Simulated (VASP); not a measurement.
# W (I4/mmm) in VASP: further runs

W is run at these levels: PBEsol; tasks: single point.

Program: VASP 6.6.1. These are calculated values, not measurements. Logs are shortened: lines on timing, memory, paths and dates and some standing lists are left out, and cuts for length are marked.

### Step 1. The cell of the first run

It takes space group I4/mmm (No. 139, tetragonal). The conventional cell has a = 3.202 Å, b = 3.202 Å, c = 3.107 Å, α = 90.00°, β = 90.00°, γ = 90.00°. Within 3.6 Å of W (site symmetry 4/mmm) lie 14 W at 2.75 to 3.20 Å.

### Step 2. Single point, PBEsol (strain +0.015 along x and y, -0.015 along z)

Contents of INCAR:

```
PREC = Accurate ; ENCUT = 520
EDIFF = 1E-7 ; ISMEAR = 0
SIGMA = 0.15 ; LREAL = False
LASPH = True ; NELM = 60
ALGO = Fast ; ISIF = 2
LWAVE = False ; LCHARG = False
GGA = PS ; NBANDS = 13
```

Contents of KPOINTS:

```
regular mesh
0
Gamma
  26 26 26
```

Contents of POSCAR:

```
W
1.0
   -1.6008378405      1.6008378405      1.5535224363
    1.6008378405     -1.6008378405      1.5535224363
    1.6008378405      1.6008378405     -1.5535224363
W
1
Direct
    0.0000000000      0.0000000000      0.0000000000
```

Potentials or basis: VASP PAW PBE potentials, release 64 (W_sv).

Started as:

```console
> cat potpaw_PBE.64/W_sv/POTCAR > POTCAR
> mpirun -np 1 vasp_std > vasp.out
```

OUTCAR:

```text
PREC = Accurate
   ENCUT = 520
   EDIFF = 1E-7
   ISMEAR = 0
   LREAL = False
   LASPH = True
   NELM = 60
   ISIF = 2
   GGA = PS

 ion  position               nearest neighbor table
   1  0.000  0.000  0.000-

  LATTYP: Found a body centered tetragonal cell.
 ALAT       =     3.2016756810
 C/A-ratio  =     0.9704433497

  Lattice vectors:

 A1 = (  -1.6008378405,   1.6008378405,   1.5535224363)
 A2 = (   1.6008378405,  -1.6008378405,   1.5535224363)
 A3 = (   1.6008378405,   1.6008378405,  -1.5535224363)

Analysis of symmetry for initial positions (statically):
=====================================================================
 Subroutine PRICEL returns:
 Original cell was already a primitive cell.

 Routine SETGRP: Setting up the symmetry group for a
 body centered tetragonal supercell.

 Subroutine GETGRP returns: Found 16 space group operations
 (whereof 16 operations were pure point group operations)
 out of a pool of 16 trial point group operations.

The static configuration has the point symmetry D_4h.

Analysis of symmetry for dynamics (positions and initial velocities):
=====================================================================
 Subroutine PRICEL returns:
 Original cell was already a primitive cell.

 Routine SETGRP: Setting up the symmetry group for a
 body centered tetragonal supercell.

 Subroutine GETGRP returns: Found 16 space group operations
 (whereof 16 operations were pure point group operations)
 out of a pool of 16 trial point group operations.

The dynamic configuration has the point symmetry D_4h.

 Subroutine INISYM returns: Found 16 space group operations
 (whereof 16 operations are pure point group operations),
 and found     1 'primitive' translations

----------------------------------------------------------------------------------------

                                     Primitive cell

  volume of cell :      15.9247

  direct lattice vectors                    reciprocal lattice vectors
    -1.600837841  1.600837841  1.553522436     0.000000000  0.312336445  0.321849230
     1.600837841 -1.600837841  1.553522436     0.312336445  0.000000000  0.321849230
     1.600837841  1.600837841 -1.553522436     0.312336445  0.312336445  0.000000000

  length of vectors
     2.745686716  2.745686716  2.745686716     0.448487438  0.448487438  0.441710436

  position of ions in fractional coordinates (direct lattice)
     0.000000000  0.000000000  0.000000000

  ion indices of the primitive-cell ions
   primitive index   ion index
                 1           1

[... 83 lines left out ...]
   NUPDOWN=      -1.0000    fix difference up-down
   EMIN   =  10.00;   EMAX   =-10.00  energy-range for DOS
   EFERMI =   0.00;   METHOD = LEGACY
   ISMEAR =     0;   SIGMA  =   0.15  broadening in eV -4-tet -1-fermi 0-gaus
   EFERMI_NEDOS =   21; number of points for ismear=-14 and -15
   IALGO  =     68    algorithm
   IMIX   =      4    mixing-type and parameters
     AMIX     =   0.40;   BMIX     =  1.00
     AMIX_MAG =   1.60;   BMIX_MAG =  1.00
  volume/ion in A,a.u.               =      15.92       107.47
  Fermi-wavevector in a.u.,A,eV,Ry     =   1.568291  2.963641 33.464047  2.459538
  Thomas-Fermi vector in A             =   2.670344
   LORBIT       =      0    0 simple, 1 ext, 2 COOP (PROOUT), +10 PAW based schemes
   GGA     = PS    functional components
   LHFCALC =     F    Hartree Fock is set to
   AEXX    =    0.0000 exact exchange contribution
   IVDW    =     0    specifies the selected vdW correction
   LEPSILON=     F    determine dielectric tensor
   LRPA    =     F    only Hartree local field effects (RPA)
 non-spin polarized calculation
 RMM-DIIS sequential band-by-band and
 Gauss-broadening in eV      SIGMA  =   0.15
  energy-cutoff  :      520.00
  volume of cell :       15.92
 maximum number of plane-waves:       446
   NGX = 11   NGY = 11   NGZ = 11

 number of electron      14.0000002 magnetization

 Free energy of the ion-electron system (eV)
  ---------------------------------------------------
  ext. energy  EPLUGINS =         0.00000000
  ---------------------------------------------------
  free energy    TOTEN  =       -13.79563009 eV

  energy without entropy =      -13.79072822  energy(sigma->0) =      -13.79317916

 E-fermi :  11.2141     XC(G=0): -13.7349

 val. band max:       11.2018214583   @ k =  -0.1154   0.1923   0.1154
 cond. band min:      11.2170346920   @ k =  -0.4615   0.4615   0.0385
 fundamental gap:      0.0152132337
 Fermi energy:        11.2141497313

 k-point     1 :       0.0000    0.0000    0.0000
  band No.  band energies     occupation
      1     -62.9438      2.00000
      2     -26.5134      2.00000
      3     -26.5134      2.00000
      4     -26.4983      2.00000
      5       1.5811      2.00000
      6       9.7226      2.00000
      7      10.1256      2.00000
      8      10.1256      2.00000
      9      13.1505      0.00000
     10      13.6942      0.00000
     11      25.5562      0.00000
     12      25.5562      0.00000
     13      26.1424      0.00000
[... 354 lines left out ...]
  band No.  band energies     occupation
      1     -62.8217      2.00000
      2     -27.6707      2.00000
      3     -26.9048      2.00000
      4     -26.5331      2.00000
      5       5.0346      2.00000
      6       7.7074      2.00000
      7      10.7420      1.99999
      8      13.4529      0.00000
      9      14.3577      0.00000
     10      16.2584      0.00000
     11      23.4179      0.00000
     12      23.4704      0.00000
     13      29.2896      0.00000

 [... further k-points ...]

------------------------ aborting loop because EDIFF is reached ----------------------------------------

  FORCE on cell =-STRESS in cart. coord.  units (eV):
  Direction    XX          YY          ZZ          XY          YZ          ZX
  --------------------------------------------------------------------------------------
  -------------------------------------------------------------------------------------
  Total       -0.7153105     -0.7153105      0.2473788      0.0000000      0.0000000     -0.0000000
  in kB      -71.9669292    -71.9669292     24.8886223      0.0000000      0.0000000     -0.0000000
  external PRESSURE =     -39.6817454 kB  Pullay stress =       0.0000000 kB

 VOLUME and BASIS-vectors are now :
 -----------------------------------------------------------------------------
  energy-cutoff  :      520.00
  volume of cell :       15.92
      direct lattice vectors                 reciprocal lattice vectors
    -1.600837841  1.600837841  1.553522436     0.000000000  0.312336445  0.321849230
     1.600837841 -1.600837841  1.553522436     0.312336445  0.000000000  0.321849230
     1.600837841  1.600837841 -1.553522436     0.312336445  0.312336445  0.000000000

 POSITION                                       TOTAL-FORCE (eV/Angst)
 -----------------------------------------------------------------------------------
      0.00000      0.00000      0.00000        -0.000000      0.000000      0.000000
 -----------------------------------------------------------------------------------
    total drift:                               -0.000000     -0.000000      0.000000

  FREE ENERGIE OF THE ION-ELECTRON SYSTEM (eV)
  ---------------------------------------------------
  free  energy   TOTEN  =       -13.7956300851 eV

  energy  without entropy=      -13.7907282250  energy(sigma->0) =      -13.79317916
```

OSZICAR:

```text
N       E                     dE             d eps       ncg     rms          rms(c)
DAV:   1     0.833453584157E+02    0.83345E+02   -0.74752E+03 34736   0.122E+03
DAV:   2    -0.128667731796E+02   -0.96212E+02   -0.92453E+02 38745   0.316E+02
DAV:   3    -0.144889045990E+02   -0.16221E+01   -0.16164E+01 38003   0.398E+01
DAV:   4    -0.144953091297E+02   -0.64045E-02   -0.64044E-02 38225   0.277E+00
DAV:   5    -0.144953617466E+02   -0.52617E-04   -0.52618E-04 38780   0.236E-01    0.215E+01
RMM:   6    -0.139437093033E+02    0.55165E+00   -0.43036E-01 37670   0.601E+00    0.887E+00
RMM:   7    -0.137996924450E+02    0.14402E+00   -0.30734E-01 37929   0.504E+00    0.870E-01
RMM:   8    -0.137958411829E+02    0.38513E-02   -0.11707E-02 43061   0.120E+00    0.267E-01
RMM:   9    -0.137956360058E+02    0.20518E-03   -0.17874E-03 41710   0.507E-01    0.227E-02
RMM:  10    -0.137956384003E+02   -0.23945E-05   -0.25589E-04 44118   0.195E-01    0.120E-02
RMM:  11    -0.137956290142E+02    0.93862E-05   -0.53264E-05 43313   0.849E-02    0.524E-03
RMM:  12    -0.137956299774E+02   -0.96326E-06   -0.90763E-06 44715   0.384E-02    0.212E-03
RMM:  13    -0.137956300493E+02   -0.71863E-07   -0.13828E-06 40146   0.149E-02    0.162E-03
RMM:  14    -0.137956300851E+02   -0.35804E-07   -0.32695E-07 32958   0.676E-03
   1 F= -.13795630E+02 E0= -.13793179E+02  d E =-.490186E-02
```

stdout:

```text
POSCAR found type information on POSCAR W
 POSCAR found :  1 types and       1 ions
 scaLAPACK will be used
 -----------------------------------------------------------------------------
|                                                                             |
|                                                                             |
|     You enforced a specific xc type in the INCAR file but a different       |
|     I HOPE YOU KNOW WHAT YOU ARE DOING!                                     |
|                                                                             |
 -----------------------------------------------------------------------------

 LDA part: xc-table for (Slater+PW92), standard interpolation
 POSCAR, INCAR and KPOINTS ok, starting setup
 FFT: planning ... GRIDC
 FFT: planning ... GRID_SOFT
 FFT: planning ... GRID
 WAVECAR not read
 entering main loop
WARNING in EDDRMM: call to ZHEGV failed, returncode =   8  4     13
WARNING in EDDRMM: call to ZHEGV failed, returncode =   8  4     13
WARNING in EDDRMM: call to ZHEGV failed, returncode =   6  3     12
WARNING in EDDRMM: call to ZHEGV failed, returncode =   8  4     12
WARNING in EDDRMM: call to ZHEGV failed, returncode =   8  4     13
WARNING in EDDRMM: call to ZHEGV failed, returncode =   8  4     12
WARNING in EDDRMM: call to ZHEGV failed, returncode =   6  3     11
WARNING in EDDRMM: call to ZHEGV failed, returncode =   8  4     12
WARNING in EDDRMM: call to ZHEGV failed, returncode =   8  4     13
WARNING in EDDRMM: call to ZHEGV failed, returncode =   8  4     13
```

Wall time 6.1 min (1 thread of Oxide Virtual Turin-like, shared host); peak memory 0.31 GiB.

What came out:

```
Free energy            : -13.7956 eV
Pressure               : -4.0 GPa
Band gap on the k mesh : zero (bands 7 and 8 overlap by 6.29 eV)
```

Levels at points of the mesh, in eV from the Fermi level:
```csv
k point,band 4,band 5,band 6,band 7,band 8,band 9,band 10,band 11
"(0.00, 0.00, 0.00)",-37.71,-9.63,-1.49,-1.09,-1.09,1.94,2.48,14.34
"(0.50, 0.00, 0.00)",-37.74,-6.26,-3.69,0.76,2.21,3.26,6.14,11.06
"(0.50, 0.50, 0.00)",-37.72,-6.27,-3.28,0.52,1.76,2.91,6.06,10.83
"(0.50, 0.50, 0.50)",-38.55,-5.86,-5.78,5.10,5.10,5.23,7.94,7.94
```

Caveat: the cell differs from its parent crystal (strain +0.015 along x and y, -0.015 along z); the stress differs along the axes, from -7 to 2 GPa; the PAW data sets were made with another functional, which shifts forces and pressure a little; spin-orbit coupling is left out, which moves the levels of the heavy elements.

### Step 3. Single point, PBEsol (strain +0.000 along x and y, +0.030 along z)

Contents of INCAR:

```
SYSTEM = W
PREC = Accurate ; ENCUT = 520
EDIFF = 1E-6 ; ISMEAR = 0
SIGMA = 0.15 ; LREAL = .False.
LASPH = .True. ; NELM = 60
ALGO = Fast ; ISIF = 2
LWAVE = .False. ; LCHARG = .False.
GGA = PS ; NBANDS = 13
```

Contents of KPOINTS:

```
regular mesh
0
Gamma
  26 26 26
  0 0 0
```

Contents of POSCAR:

```
W
1.0
   -1.5771801384      1.5771801384      1.6244955426
    1.5771801384     -1.5771801384      1.6244955426
    1.5771801384      1.5771801384     -1.6244955426
W
1
Direct
    0.0000000000      0.0000000000      0.0000000000
```

Potentials or basis: VASP PAW PBE potentials, release 64 (W_sv).

Started as:

```console
> cat potpaw_PBE.64/W_sv/POTCAR > POTCAR
> mpirun -np 1 vasp_std > vasp.out
```

OUTCAR:

```text
SYSTEM = W
   PREC = Accurate
   ENCUT = 520
   EDIFF = 1E-6
   ISMEAR = 0
   LREAL = .False.
   LASPH = .True.
   NELM = 60
   ISIF = 2
   GGA = PS

 ion  position               nearest neighbor table
   1  0.000  0.000  0.000-

  LATTYP: Found a body centered tetragonal cell.
 ALAT       =     3.1543602768
 C/A-ratio  =     1.0300000000

  Lattice vectors:

[... 563 lines left out ...]
      9      13.8538      0.00000
     10      15.9531      0.00000
     11      22.6699      0.00000
     12      23.3994      0.00000
     13      29.2210      0.00000

 [... further k-points ...]

------------------------ aborting loop because EDIFF is reached ----------------------------------------

  FORCE on cell =-STRESS in cart. coord.  units (eV):
  Direction    XX          YY          ZZ          XY          YZ          ZX
  --------------------------------------------------------------------------------------
  -------------------------------------------------------------------------------------
  Total       -0.5515767     -0.5515767     -1.4468443      0.0000000      0.0000000     -0.0000000
  in kB      -54.6733151    -54.6733151   -143.4139033      0.0000000      0.0000000     -0.0000000
  external PRESSURE =     -84.2535111 kB  Pullay stress =       0.0000000 kB

 VOLUME and BASIS-vectors are now :
 -----------------------------------------------------------------------------
  energy-cutoff  :      520.00
  volume of cell :       16.16
      direct lattice vectors                 reciprocal lattice vectors
    -1.577180138  1.577180138  1.624495543     0.000000000  0.317021492  0.307787856
     1.577180138 -1.577180138  1.624495543     0.317021492  0.000000000  0.307787856
     1.577180138  1.577180138 -1.624495543     0.317021492  0.317021492  0.000000000

 POSITION                                       TOTAL-FORCE (eV/Angst)
 -----------------------------------------------------------------------------------
      0.00000      0.00000      0.00000         0.000000      0.000000      0.000000
 -----------------------------------------------------------------------------------
    total drift:                                0.000000      0.000000     -0.000000

  FREE ENERGIE OF THE ION-ELECTRON SYSTEM (eV)
  ---------------------------------------------------
  free  energy   TOTEN  =       -13.7869735110 eV

  energy  without entropy=      -13.7817408211  energy(sigma->0) =      -13.78435717
```

Run time: 7.3 min. Hardware: 1 thread of Oxide Virtual Turin-like, shared host; peak memory 0.33 GiB.

What came out:

| Item | Value |
| --- | --- |
| Free energy | -13.7870 eV |
| Pressure | -8.4 GPa |
| Band gap on the k mesh | zero (bands 7 and 8 overlap by 5.98 eV) |

Stress tensor (GPa, compression positive):
```
 -5.47   0.00   0.00
  0.00  -5.47   0.00
  0.00   0.00 -14.34
```

Caveat: the cell differs from its parent crystal (strain +0.000 along x and y, +0.030 along z); the stress differs along the axes, from -14 to -5 GPa; the PAW data sets were made with another functional, which shifts forces and pressure a little; spin-orbit coupling is left out, which moves the levels of the heavy elements.

### Step 4. Single point, PBEsol (strain +0.030 along x and y, -0.030 along z)

Contents of INCAR:

```
ALGO     = Fast           # electronic algorithm
EDIFF    = 1E-6           # SCF threshold, eV
ENCUT    = 520            # plane-wave cutoff, eV
GGA      = PS             # functional
ISIF     = 2              # what is computed and relaxed
ISMEAR   = 0              # smearing method
LASPH    = True           # aspherical terms in the spheres
LCHARG   = False          # write CHGCAR
LREAL    = False          # projectors in reciprocal space
LWAVE    = False          # write WAVECAR
NBANDS   = 13             # bands
NELM     = 80             # most SCF steps
PREC     = Accurate       # precision mode
SIGMA    = 0.15           # smearing width, eV
```

Contents of KPOINTS:

```
k-points
0
Gamma
  26 26 26
```

Contents of POSCAR:

```
W
1.0
   -1.6244955426      1.6244955426      1.5298647342
    1.6244955426     -1.6244955426      1.5298647342
    1.6244955426      1.6244955426     -1.5298647342
W
1
Direct
    0.0000000000      0.0000000000      0.0000000000
```

Started as:

```console
> cat potpaw_PBE.64/W_sv/POTCAR > POTCAR
> mpirun -np 1 vasp_std > vasp.out
```

Run time: 7.5 min. Hardware: 1 thread of Oxide Virtual Turin-like, shared host; peak memory 0.33 GiB.

Results (log left out):

| Quantity | Value |
| --- | --- |
| Free energy | -13.7586 eV |
| Pressure | -7.7 GPa |
| Band gap on the k mesh | zero (bands 7 and 8 overlap by 6.07 eV) |

Stress tensor (GPa, compression positive):
```
-14.08   0.00   0.00
  0.00 -14.08   0.00
  0.00   0.00   5.13
```

Levels at points of the mesh, in eV from the Fermi level:
| k point | band 5 | band 6 | band 7 | band 8 | band 9 | band 10 |
| --- | --- | --- | --- | --- | --- | --- |
| (0.00, 0.00, 0.00) | -9.55 | -1.70 | -0.89 | -0.89 | 1.61 | 2.69 |
| (0.50, 0.00, 0.00) | -6.16 | -3.73 | 0.81 | 2.15 | 3.52 | 6.01 |
| (0.50, 0.50, 0.00) | -6.19 | -2.91 | 0.33 | 1.38 | 2.69 | 5.88 |
| (0.50, 0.50, 0.50) | -5.78 | -5.62 | 4.97 | 4.97 | 5.23 | 7.57 |

Caveat: the cell differs from its parent crystal (strain +0.030 along x and y, -0.030 along z); the stress differs along the axes, from -14 to 5 GPa; the PAW data sets were made with another functional, which shifts forces and pressure a little; spin-orbit coupling is left out, which moves the levels of the heavy elements.

### Step 5. Single point, PBEsol (strain +0.015 along x and y, +0.000 along z)

Contents of INCAR:

```
SYSTEM = W
PREC = Accurate
ENCUT = 520
EDIFF = 1E-7
ISMEAR = 0
SIGMA = 0.15
LREAL = .False.
LASPH = .True.
NELM = 60
ALGO = Fast
ISIF = 2
LWAVE = .False.
LCHARG = .False.
GGA = PS
NBANDS = 13
```

Contents of KPOINTS:

```
Automatic mesh
0
Gamma
  26 26 26
  0 0 0
```

Contents of POSCAR:

```
W
1.0
   -1.6008378405      1.6008378405      1.5771801384
    1.6008378405     -1.6008378405      1.5771801384
    1.6008378405      1.6008378405     -1.5771801384
W
1
Direct
    0.0000000000      0.0000000000      0.0000000000
```

Started as:

```console
> cat potpaw_PBE.64/W_sv/POTCAR > POTCAR
> mpirun -np 1 vasp_std > vasp.out
```

It took 8.6 min on 1 thread of Oxide Virtual Turin-like, shared host; peak memory 0.33 GiB.

Results (log left out):

```yaml
Free_energy: -13.7934 eV
Pressure: -8.6 GPa
Band_gap_on_the_k_mesh: zero (bands 7 and 8 overlap by 6.17 eV)
```

Stress tensor (GPa, compression positive):
```
-10.11   0.00   0.00
  0.00 -10.11   0.00
  0.00   0.00  -5.53
```

Levels at points of the mesh, in eV from the Fermi level:
| k point | band 4 | band 5 | band 6 | band 7 | band 8 | band 9 | band 10 | band 11 |
| --- | --- | --- | --- | --- | --- | --- | --- | --- |
| (0.00, 0.00, 0.00) | -37.76 | -9.54 | -1.33 | -1.14 | -1.14 | 2.05 | 2.32 | 14.40 |
| (0.50, 0.00, 0.00) | -37.77 | -6.16 | -3.54 | 0.67 | 2.14 | 3.09 | 6.00 | 10.79 |
| (0.50, 0.50, 0.00) | -37.76 | -6.17 | -3.35 | 0.55 | 1.90 | 2.94 | 5.96 | 10.67 |
| (0.50, 0.50, 0.50) | -38.58 | -5.72 | -5.67 | 5.01 | 5.01 | 5.08 | 7.96 | 7.96 |

Caveat: the cell differs from its parent crystal (strain +0.015 along x and y, +0.000 along z); the cell stands under tension; the PAW data sets were made with another functional, which shifts forces and pressure a little; spin-orbit coupling is left out, which moves the levels of the heavy elements.

[end of part 1 of 2]
